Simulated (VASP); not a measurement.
**Nb2PdSe5: single point with PBE**

Crystal: Nb2PdSe5.

```
CELL_PARAMETERS angstrom
6.22147 0.00000 0.00000
0.00000 6.22147 0.00000
0.00000 0.00000 4.56824
ATOMIC_POSITIONS crystal
Nb 0.00000 0.50000 0.50000
Nb 0.50000 0.00000 0.50000
Pd 0.00000 0.00000 0.00000
Se 0.00000 0.00000 0.50000
Se 0.71884 0.71884 0.00000
Se 0.28116 0.71884 0.00000
Se 0.28116 0.28116 0.00000
Se 0.71884 0.28116 0.00000
```

The cell was generated, and may not be a known phase.

| Property | Result |
| --- | --- |
| Program | VASP 6.6.1 |
| Task | single point |
| Functional | PBE |
| Potentials or basis | VASP PAW PBE potentials, release 64 (Nb_sv, Pd, Se) |
| Cutoff | 500 eV |
| k mesh | 2 × 2 × 3 |
| Occupations | gaussian, width 0.15 eV |
| Spin | no spin polarisation |

```yaml
Pressure: 0.2 GPa
Largest_force: 0.051 eV/Å
Band_gap_on_the_k_mesh: zero (bands 33 and 34 overlap by 0.48 eV)
```

Forces in eV/Å, atoms in the order of the input:
```
Nb   0.000  0.000  0.000
Nb   0.000  0.000  0.000
Pd   0.000  0.000  0.000
Se   0.000  0.000  0.000
Se  -0.036 -0.036  0.000
Se   0.036 -0.036  0.000
Se   0.036  0.036  0.000
Se  -0.036  0.036  0.000
```

Stress tensor (GPa, compression positive):
```
0.29 0.00 0.00
0.00 0.29 0.00
0.00 0.00 0.15
```

Levels at points of the mesh, in eV from the Fermi level:
```
           k point  band 30  band 31  band 32  band 33  band 34  band 35  band 36  band 37
(0.00, 0.00, 0.00)    -0.85    -0.63    -0.28    -0.27    -0.27    -0.10    -0.03     0.08
(0.50, 0.00, 0.00)    -1.65    -1.26    -0.38     0.10     0.18     0.24     0.31     0.51
(0.50, 0.50, 0.00)    -1.29    -0.97    -0.66    -0.41    -0.26    -0.19    -0.12    -0.12
```

It took 54 s on 1 thread of Intel Xeon 8481C, on a shared host, peak memory 0.29 GiB.

Caveat: the k points lie up to 0.50 Å⁻¹ apart.
